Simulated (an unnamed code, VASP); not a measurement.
ZrH: VASP beside the unnamed code

The input POSCAR:

```
ZrH
1.0
    3.1130800306      0.0000000000      0.0000000000
    0.0000000000      3.1130800306      0.0000000000
    0.0000000000      0.0000000000      4.7500800000
Zr H
2 2
Direct
    0.0000000000      0.5000000000      0.0000000000
    0.5000000000      0.0000000000      0.5000000000
    0.0000000000      0.0000000000      0.7500000000
    0.0000000000      0.0000000000      0.2500000000
```

INCAR.step1

```
PREC     = Accurate       # precision mode
ENCUT    = 550            # plane-wave cutoff, eV
ISMEAR   = 0              # smearing method
SIGMA    = 0.15           # smearing width, eV
LREAL    = F              # projectors in reciprocal space
LASPH    = T              # aspherical terms in the spheres
NELM     = 120            # most SCF steps
NBANDS   = 21             # bands
GGA      = PE             # functional
ALGO     = Normal         # electronic algorithm
EDIFF    = 1E-5           # SCF threshold, eV
LWAVE    = T              # write WAVECAR
LCHARG   = F              # write CHGCAR
GGA_COMPAT= F
```

File INCAR.step2:

```
PREC     = Accurate       # precision mode
ENCUT    = 550            # plane-wave cutoff, eV
EDIFF    = 1E-6           # SCF threshold, eV
ISMEAR   = 0              # smearing method
SIGMA    = 0.15           # smearing width, eV
LREAL    = F              # projectors in reciprocal space
LASPH    = T              # aspherical terms in the spheres
NELM     = 120            # most SCF steps
ALGO     = Normal         # electronic algorithm
ISIF     = 2              # what is computed and relaxed
LWAVE    = F              # write WAVECAR
LCHARG   = F              # write CHGCAR
METAGGA  = R2SCAN         # meta-GGA
LMIXTAU  = T            
NBANDS   = 21             # bands
ISTART   = 1            
GGA_COMPAT= F
```

Contents of KPOINTS:

```
regular mesh
0
Gamma
  14 14 10
```

Input for the unnamed code:

```yaml
crystal:
  lattice:
    - [3.1130800306, 0.0, 0.0]
    - [0.0, 3.1130800306, 0.0]
    - [0.0, 0.0, 4.75008]
  atoms:
    - { symbol: Zr, position: [0.0, 0.5, 0.0] }
    - { symbol: Zr, position: [0.5, 0.0, 0.5] }
    - { symbol: H, position: [0.0, 0.0, 0.75] }
    - { symbol: H, position: [0.0, 0.0, 0.25] }
basis:
  ecutwfc: 500
kpoints:
  mp_grid: { grid: [14, 14, 10] }
hamiltonian:
  xc: r2scan
scf:
  occupations: { method: gaussian, width: 0.15 }
output:
  forces: true
  stress: true
  eigenvalues: true
  write_density: true
  write_potential: true
  elf: true
  volumetric_format: npy
```

Change from the starting cell: strain -0.040 along x and y, -0.040 along z, atoms carried along.

Alike in both runs: task single point; functional r2SCAN; k mesh 14 × 14 × 10; occupations gaussian, width 0.15 eV; no spin polarisation.

```csv
,VASP,unnamed code
version,VASP 6.6.1,unnamed code
potentials or method,"VASP PAW PBE potentials, release 64 (Zr_sv, H)","scalar-relativistic, plane waves, PAW"
plane-wave cutoff (eV),550,500
valence electrons in the cell,26,26
```

The unnamed code gave:

| Quantity | Value |
| --- | --- |
| gap on the k mesh at the Fermi level (eV) | none |
| pressure (GPa) | 19.8 |
| traceless stress, the component that is largest in VASP (GPa) | 1.86 |

Q: Estimate VASP's values.

A: gap on the k mesh at the Fermi level (eV): none; pressure (GPa): 19.8; traceless stress, the component that is largest in VASP (GPa): 1.83.

VASP's potentials were made for PBE, not for r2SCAN. A gap of «none» marks a metal or a gap that the smearing closes. With one functional, cell and mesh, what is left measures potentials, basis and numerics.

Time and hardware:

|  | VASP | unnamed code |
| --- | --- | --- |
| wall time | not given | 16 s |
| run on | 1 core | 1 thread |
| processor | virtual AMD Turin | virtual AMD Turin (Zen 5) |
| launch command | `mpirun -np 1 vasp_std > vasp.out` | `dft run input.yaml --threads 1 --pin off --max-ram 2560MiB --backend cpu --events-out ev --progress --plain --runs-dir out` |

Each time is that of a single run on a host shared with other jobs, which can slow it. A run may also have computed things that aren't shown. The unnamed code was a development build. These times show the scale of the cost.
